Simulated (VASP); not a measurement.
Write the native input for VASP 6.6.1 that does the following.

- Task: single point
- Functional: PBE
- Potentials or basis: VASP PAW PBE potentials, release 64 (Cs_sv, In_d, O)
- Cutoff: 600 eV
- k mesh: 3 × 3 × 3
- Occupations: gaussian, width 0.15 eV
- Spin: no spin polarisation
- Dipole correction: no
- Further INCAR settings: ALGO = Normal; EDIFF = 1e-06; NBANDS = 35

The structure of Cs3InO2 lies in POSCAR:

```
Cs3InO2
1.0
   -3.9758873671      3.9758873671      4.8526183473
    3.9758873671     -3.9758873671      4.8526183473
    3.9758873671      3.9758873671     -4.8526183473
Cs In O
3 1 2
Direct
    0.5000000000      0.0000000000      0.5000000000
    0.0000000000      0.5000000000      0.5000000000
    0.5000000000      0.5000000000      0.0000000000
    0.0000000000      0.0000000000      0.0000000000
    0.7500000000      0.2500000000      0.5000000000
    0.2500000000      0.7500000000      0.5000000000
```

The cell was generated, and may not be a known phase.

One way to write it, as run:

INCAR

```
SYSTEM = Cs3InO2
PREC     = Accurate       ! precision mode
ENCUT    = 600            ! plane-wave cutoff, eV
EDIFF    = 1E-6           ! SCF threshold, eV
ISMEAR   = 0              ! smearing method
SIGMA    = 0.15           ! smearing width, eV
LREAL    = .FALSE.        ! projectors in reciprocal space
LASPH    = .TRUE.         ! aspherical terms in the spheres
NELM     = 120            ! most SCF steps
ALGO     = Normal         ! electronic algorithm
ISIF     = 2              ! what is computed and relaxed
LWAVE    = .FALSE.        ! write WAVECAR
LCHARG   = .TRUE.         ! write CHGCAR
GGA      = PE             ! functional
LELF     = .TRUE.         ! ELF
LVHAR    = .TRUE.       
NBANDS   = 35             ! bands
GGA_COMPAT= .FALSE.
```

KPOINTS

```
Automatic mesh
0
G
  3 3 3
  0 0 0
```

Potentials or basis: VASP PAW PBE potentials, release 64 (Cs_sv, In_d, O).

The run is started by

```sh
$ cat potpaw_PBE.64/Cs_sv/POTCAR potpaw_PBE.64/In_d/POTCAR potpaw_PBE.64/O/POTCAR > POTCAR
$ mpirun -np 1 vasp_std > vasp.out
```

Results of the run:

```yaml
Pressure: 0.2 GPa
Band_gap_on_the_k_mesh: zero (bands 26 and 27 overlap by 0.51 eV)
```

Caveat: spin-orbit coupling is left out, which moves the levels of the heavy elements.

It took 2.7 min on 1 thread of Intel Xeon 8481C, on a shared host, peak memory 0.55 GiB.
